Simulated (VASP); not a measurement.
# Ti (Im-3m) in VASP: a series of runs

Ti is run at these levels: LDA; tasks: single point.

All numbers are computed with VASP 6.6.1; they aren't measurements. Logs are shortened: lines on timing, memory, paths and dates and some standing lists are left out, and cuts for length are marked.

### 1 The cell of the first run

Symmetry: Im-3m, No. 229, cubic system. Conventional cell: a = 2.971 Å, b = 2.971 Å, c = 2.971 Å, α = 90.00°, β = 90.00°, γ = 90.00°. Ti (site symmetry m-3m) has 14 Ti at 2.57 to 2.97 Å within 3.4 Å.

This isn't the form of Ti at room conditions, which is hcp.

### 2 Single point, LDA

INCAR

```
PREC     = Accurate       # precision mode
ENCUT    = 500            # plane-wave cutoff, eV
EDIFF    = 1E-6           # SCF threshold, eV
ISMEAR   = -1             # smearing method
SIGMA    = 0.1            # smearing width, eV
LREAL    = False          # projectors in reciprocal space
LASPH    = True           # aspherical terms in the spheres
NELM     = 120            # most SCF steps
ALGO     = Normal         # electronic algorithm
ISIF     = 2              # what is computed and relaxed
LWAVE    = False          # write WAVECAR
LCHARG   = False          # write CHGCAR
NBANDS   = 12             # bands
GGA_COMPAT= False
```

KPOINTS

```
Automatic mesh
0
Gamma
  10 10 10
```

POSCAR

```
Ti
1.0
    2.5733723460     -0.0000000142     -0.0000000247
   -0.8577907686      2.4261987199     -0.0000000247
   -0.8577907686     -1.2130993243      2.1011497467
Ti
1
Direct
    0.0000000000      0.0000000000      0.0000000000
```

Potentials or basis: VASP PAW LDA potentials, release 64 (Ti_sv).

On the command line:

```sh
cat potpaw_LDA.64/Ti_sv/POTCAR > POTCAR
mpirun -np 1 vasp_std > vasp.out
```

OUTCAR:

```text
PREC = Accurate
   ENCUT = 500
   EDIFF = 1E-6
   ISMEAR = -1
   LREAL = False
   LASPH = True
   NELM = 120
   ISIF = 2

 ion  position               nearest neighbor table
   1  0.000  0.000  0.000-

  LATTYP: Found a body centered cubic cell.
 ALAT       =     2.9714744334

  Lattice vectors:

 A1 = (   2.5733723460,  -0.0000000142,  -0.0000000247)
 A2 = (  -0.8577907686,   2.4261987199,  -0.0000000247)
 A3 = (  -0.8577907686,  -1.2130993243,   2.1011497467)

Analysis of symmetry for initial positions (statically):
=====================================================================
 Subroutine PRICEL returns:
 Original cell was already a primitive cell.

 Routine SETGRP: Setting up the symmetry group for a
 body centered cubic supercell.

 Subroutine GETGRP returns: Found 48 space group operations
 (whereof 48 operations were pure point group operations)
 out of a pool of 48 trial point group operations.

The static configuration has the point symmetry O_h .

Analysis of symmetry for dynamics (positions and initial velocities):
=====================================================================
 Subroutine PRICEL returns:
 Original cell was already a primitive cell.

 Routine SETGRP: Setting up the symmetry group for a
 body centered cubic supercell.

 Subroutine GETGRP returns: Found 48 space group operations
 (whereof 48 operations were pure point group operations)
 out of a pool of 48 trial point group operations.

The dynamic configuration has the point symmetry O_h .

 Subroutine INISYM returns: Found 48 space group operations
 (whereof 48 operations are pure point group operations),
 and found     1 'primitive' translations

----------------------------------------------------------------------------------------

                                     Primitive cell

  volume of cell :      13.1186

  direct lattice vectors                    reciprocal lattice vectors
     2.573372346 -0.000000014 -0.000000025     0.388595148  0.137389132  0.237964950
    -0.857790769  2.426198720 -0.000000025     0.000000005  0.412167397  0.237964950
    -0.857790769 -1.213099324  2.101149747     0.000000005  0.000000006  0.475929911

  length of vectors
     2.573372346  2.573372346  2.573372346     0.475929911  0.475929911  0.475929911

  position of ions in fractional coordinates (direct lattice)
     0.000000000  0.000000000  0.000000000

  ion indices of the primitive-cell ions
   primitive index   ion index
                 1           1

----------------------------------------------------------------------------------------

 KPOINTS: Automatic mesh

Automatic generation of k-mesh.
 Grid dimensions read from file:
 generate k-points for:   10   10   10

 Generating k-lattice:

  Cartesian coordinates                     Fractional coordinates (reciprocal lattice)
     0.038859515  0.013738913  0.023796495     0.100000000  0.000000000  0.000000000
     0.000000000  0.041216740  0.023796495     0.000000000  0.100000000  0.000000000
     0.000000000  0.000000001  0.047592991     0.000000000  0.000000000  0.100000000

  Length of vectors
     0.047592991  0.047592991  0.047592991

  Shift w.r.t. Gamma in fractional coordinates (k-lattice)
     0.000000000  0.000000000  0.000000000

 Subroutine IBZKPT returns following result:
 ===========================================

 Found     47 irreducible k-points:

 Following reciprocal coordinates:
            Coordinates               Weight
  0.000000  0.000000  0.000000      1.000000
  0.100000  0.000000 -0.000000     12.000000
  0.200000  0.000000 -0.000000     12.000000
  0.300000  0.000000 -0.000000     12.000000
  0.400000  0.000000 -0.000000     12.000000
  0.500000  0.000000 -0.000000      6.000000
[... 16 lines left out ...]
  0.300000  0.300000  0.100000      8.000000
 -0.300000  0.300000  0.100000     24.000000
 [... further k-points ...]
   k-points           NKPTS =     47   k-points in BZ     NKDIM =     47   number of bands    NBANDS=     12
   number of dos      NEDOS =    301   number of ions     NIONS =      1
   total plane-waves  NPLWV =   8000
   dimension x,y,z NGX =    20 NGY =   20 NGZ =   20
   dimension x,y,z NGXF=    40 NGYF=   40 NGZF=   40
   ions per type =               1
   NGX,Y,Z   is equivalent  to a cutoff of  12.92, 12.92, 12.92 a.u.
   NGXF,Y,Z  is equivalent  to a cutoff of  25.84, 25.84, 25.84 a.u.
 SYSTEM =  unknown system
   PREC   = accura    normal or accurate (medium, high low for compatibility)
   ISTART =      0    job   : 0-new  1-cont  2-samecut
   ICHARG =      2    charge: 1-file 2-atom 10-const
   ISPIN  =      1    spin polarized calculation?
   LNONCOLLINEAR =      F non collinear calculations
   LSORBIT =      F    spin-orbit coupling
   LASPH  =      T    aspherical Exc in radial PAW
   ENCUT  =  500.0 eV  36.75 Ry    6.06 a.u.   4.69  4.69  4.69*2*pi/ulx,y,z
   NELM   =    120;   NELMIN=  2; NELMDL= -5     # of ELM steps
   EDIFF  = 0.1E-05   stopping-criterion for ELM
   LREAL  =      F    real-space projection
   EDIFFG = 0.1E-04   stopping-criterion for IOM
   NSW    =      0    number of steps for IOM
   IBRION =     -1    ionic relax: 0-MD 1-quasi-New 2-CG
   NFREE  =      0    steps in history (QN), initial steepest desc. (CG)
   ISIF   =      2    stress and relaxation
   ISYM   =      2    0-nonsym 1-usesym 2-fastsym
   POTIM  = 0.5000    time-step for ionic-motion
   TEBEG  =    0.0;   TEEND  =   0.0 temperature during run
   PSTRESS=    0.0 pullay stress
   NELECT =      12.0000    total number of electrons
   NUPDOWN=      -1.0000    fix difference up-down
   EMIN   =  10.00;   EMAX   =-10.00  energy-range for DOS
   EFERMI =   0.00;   METHOD = LEGACY
   ISMEAR =    -1;   SIGMA  =   0.10  broadening in eV -4-tet -1-fermi 0-gaus
   EFERMI_NEDOS =   21; number of points for ismear=-14 and -15
   IALGO  =     38    algorithm
   IMIX   =      4    mixing-type and parameters
     AMIX     =   0.40;   BMIX     =  1.00
     AMIX_MAG =   1.60;   BMIX_MAG =  1.00
  volume/ion in A,a.u.               =      13.12        88.53
  Fermi-wavevector in a.u.,A,eV,Ry     =   1.589181  3.003116 34.361444  2.525495
  Thomas-Fermi vector in A             =   2.688070
   LORBIT       =      0    0 simple, 1 ext, 2 COOP (PROOUT), +10 PAW based schemes
   GGA     = CA    functional components
   LHFCALC =     F    Hartree Fock is set to
   AEXX    =    0.0000 exact exchange contribution
   IVDW    =     0    specifies the selected vdW correction
   LEPSILON=     F    determine dielectric tensor
   LRPA    =     F    only Hartree local field effects (RPA)
 non-spin polarized calculation
  energy-cutoff  :      500.00
  volume of cell :       13.12
 maximum number of plane-waves:       370
   NGX =  9   NGY =  9   NGZ =  9

 number of electron      11.9999996 magnetization

 Free energy of the ion-electron system (eV)
  ---------------------------------------------------
  ext. energy  EPLUGINS =         0.00000000
  ---------------------------------------------------
  free energy    TOTEN  =        -8.26989391 eV

  energy without entropy =       -8.22456195  energy(sigma->0) =       -8.24722793

 E-fermi :  11.1263     XC(G=0): -13.1845

 val. band max:       10.9992697443   @ k =   0.3000   0.3000  -0.0000
 cond. band min:      11.1290746118   @ k =   0.2000   0.2000  -0.0000
 fundamental gap:      0.1298048674
 Fermi energy:        11.1262834111

 k-point     1 :       0.0000    0.0000    0.0000
  band No.  band energies     occupation
      1     -44.3205      2.00000
      2     -19.9923      2.00000
      3     -19.9923      2.00000
      4     -19.9923      2.00000
      5       4.8323      2.00000
      6      12.2617      0.00002
      7      12.2617      0.00002
      8      12.2617      0.00002
      9      14.7423      0.00000
     10      14.7423      0.00000
     11      30.6409      0.00000
     12      30.6409      0.00000

 k-point     2 :       0.1000    0.0000   -0.0000
  band No.  band energies     occupation
      1     -44.2826      2.00000
      2     -20.1601      2.00000
      3     -20.0405      2.00000
      4     -19.9945      2.00000
      5       5.2794      2.00000
      6      12.0342      0.00023
      7      12.1865      0.00005
      8      12.6222      0.00000
      9      14.4858      0.00000
     10      14.7553      0.00000
     11      30.5480      0.00000
     12      30.7080      0.00000

 k-point     3 :       0.2000    0.0000   -0.0000
  band No.  band energies     occupation
      1     -44.1823      2.00000
      2     -20.5866      2.00000
      3     -20.1649      2.00000
      4     -20.0001      2.00000
      5       6.4372      2.00000
      6      11.4835      0.05465
      7      11.8241      0.00186
      8      13.6343      0.00000
      9      14.2673      0.00000
     10      14.8255      0.00000
     11      29.5367      0.00000
     12      30.1454      0.00000
[... 286 lines left out ...]
 k-point    23 :       0.3000    0.3000    0.1000
  band No.  band energies     occupation
      1     -43.8739      2.00000
      2     -21.0380      2.00000
      3     -21.0380      2.00000
      4     -20.3489      2.00000
      5       9.7041      2.00000
      6      10.7369      1.96007
      7      10.7369      1.96007
      8      15.2831      0.00000
      9      15.2831      0.00000
     10      22.1384      0.00000
     11      22.1384      0.00000
     12      23.7153      0.00000

 k-point    24 :      -0.3000    0.3000    0.1000
  band No.  band energies     occupation
      1     -44.0258      2.00000
      2     -21.0683      2.00000
      3     -20.3706      2.00000
      4     -20.1230      2.00000
      5       7.9610      2.00000
      6      11.2443      0.46989
      7      11.3753      0.15307
      8      13.7846      0.00000
      9      14.9688      0.00000
     10      15.5700      0.00000
     11      27.4083      0.00000
     12      28.9167      0.00000

 [... further k-points ...]
[... 5 lines left out ...]
  --------------------------------------------------------------------------------------
  -------------------------------------------------------------------------------------
  Total        2.4188589      2.4188589      2.4188589      0.0000000      0.0000000     -0.0000000
  in kB      295.4167492    295.4167492    295.4167492      0.0000000      0.0000000     -0.0000000
  external PRESSURE =     295.4167492 kB  Pullay stress =       0.0000000 kB

 VOLUME and BASIS-vectors are now :
 -----------------------------------------------------------------------------
  energy-cutoff  :      500.00
  volume of cell :       13.12
      direct lattice vectors                 reciprocal lattice vectors
     2.573372346 -0.000000014 -0.000000025     0.388595148  0.137389132  0.237964950
    -0.857790769  2.426198720 -0.000000025     0.000000005  0.412167397  0.237964950
    -0.857790769 -1.213099324  2.101149747     0.000000005  0.000000006  0.475929911

 POSITION                                       TOTAL-FORCE (eV/Angst)
 -----------------------------------------------------------------------------------
      0.00000      0.00000      0.00000         0.000000     -0.000000      0.000000
 -----------------------------------------------------------------------------------
    total drift:                               -0.000000      0.000000     -0.000000

  FREE ENERGIE OF THE ION-ELECTRON SYSTEM (eV)
  ---------------------------------------------------
  free  energy   TOTEN  =        -8.2698939055 eV

  energy  without entropy=       -8.2245619489  energy(sigma->0) =       -8.24722793
```

It took 6.5 s on 1 thread of AMD EPYC 7R43 (Zen 3), shared host; peak memory 0.08 GiB.

What came out:

| Quantity | Value |
| --- | --- |
| Free energy | -8.2699 eV |
| Pressure | 29.5 GPa |
| Band gap on the k mesh | zero (bands 6 and 7 overlap by 1.71 eV) |

Caveat: the cell stands under pressure.

(Continued in part 2 of 2.)

The gap in the log of VASP goes by the Fermi energy; the results here count the filled bands.